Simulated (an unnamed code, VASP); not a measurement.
## B5W2 in VASP and in the unnamed code

The input INCAR:

```
ALGO = Normal
EDIFF = 1E-6
ENCUT = 500
GGA = CA
GGA_COMPAT = False
ISIF = 2
ISMEAR = -1
LASPH = True
LCHARG = False
LREAL = False
LWAVE = False
NBANDS = 30
NELM = 120
PREC = Accurate
SIGMA = 0.02
```

Contents of KPOINTS:

```
k-points
0
Gamma
  12 12 12
```

The input POSCAR:

```
B5W2
1.0
    1.5055000000      0.8692008303      6.9766666667
   -1.5055000000      0.8692008303      6.9766666667
    0.0000000000     -1.7384016605      6.9766666667
W B
2 5
Direct
    0.9250000000      0.9250000000      0.9250000000
    0.0750000000      0.0750000000      0.0750000000
    0.5000000000      0.5000000000      0.5000000000
    0.6670000000      0.6670000000      0.6670000000
    0.3330000000      0.3330000000      0.3330000000
    0.8140000000      0.8140000000      0.8140000000
    0.1860000000      0.1860000000      0.1860000000
```

Input for the unnamed code:

```yaml
crystal:
  lattice:
    - [1.5055, 0.8692008303, 6.9766666667]
    - [-1.5055, 0.8692008303, 6.9766666667]
    - [0.0, -1.7384016605, 6.9766666667]
  atoms:
    - { symbol: W, position: [0.925, 0.925, 0.925] }
    - { symbol: W, position: [0.075, 0.075, 0.075] }
    - { symbol: B, position: [0.5, 0.5, 0.5] }
    - { symbol: B, position: [0.667, 0.667, 0.667] }
    - { symbol: B, position: [0.333, 0.333, 0.333] }
    - { symbol: B, position: [0.814, 0.814, 0.814] }
    - { symbol: B, position: [0.186, 0.186, 0.186] }
hamiltonian:
  xc: lda
  pseudopotentials: { kind: paw }
kpoints:
  mp_grid: { grid: [12, 12, 12] }
scf:
  occupations: { method: fermi_dirac, width: 0.02 }
  convergence: { dr2_threshold: 1.0e-09 }
basis:
  ecutwfc: 600
output:
  eigenvalues: true
  forces: true
  stress: true
```

Alike in both runs: task single point; functional LDA; k mesh 12 × 12 × 12; occupations fermi-dirac, width 0.02 eV; no spin polarisation.

```csv
,VASP,unnamed code
version,VASP 6.6.1,unnamed code
potentials or method,"VASP PAW LDA potentials, release 64 (W_sv, B)","scalar-relativistic, plane waves, PAW"
plane-wave cutoff (eV),500,600
valence electrons in the cell,43,43
```

```csv
,VASP,unnamed code,unnamed code less VASP
gap on the k mesh at the Fermi level (eV),none,none,-
pressure (GPa),15.4,13.7,-1.67
"traceless stress, the component that is largest in VASP (GPa)",-2.67,-2.93,-0.261
rms of the force components (eV/Å),0.206,0.204,-0.0024
```

LDA's correlation is that of Perdew and Zunger in VASP and of Perdew and Wang (1992) in the unnamed code. Atom by atom the forces differ by 0.005 eV/Å (rms over components). A gap of «none» marks a metal or a gap that the smearing closes. The unnamed code's warnings: stress scf threshold loose.

Neither program's run includes spin-orbit coupling.

Cost of the runs:

|  | VASP | unnamed code |
| --- | --- | --- |
| wall time | not given | 13 s |
| run on | 1 core | 4 threads |
| processor | virtual AMD Turin | Intel Xeon at 2.5 GHz (Skylake/Cascade Lake) |
| launch command | `mpirun -np 1 vasp_std > vasp.out` | `dft run input.yaml --threads 4 --pin off --max-ram 14336MiB --backend cpu --events-out ev --progress --plain --runs-dir out` |

Each time is that of a single run on a shared host, so it is rough. A run may also have computed things that aren't shown. The unnamed code was a development build. These times show the scale of the cost.
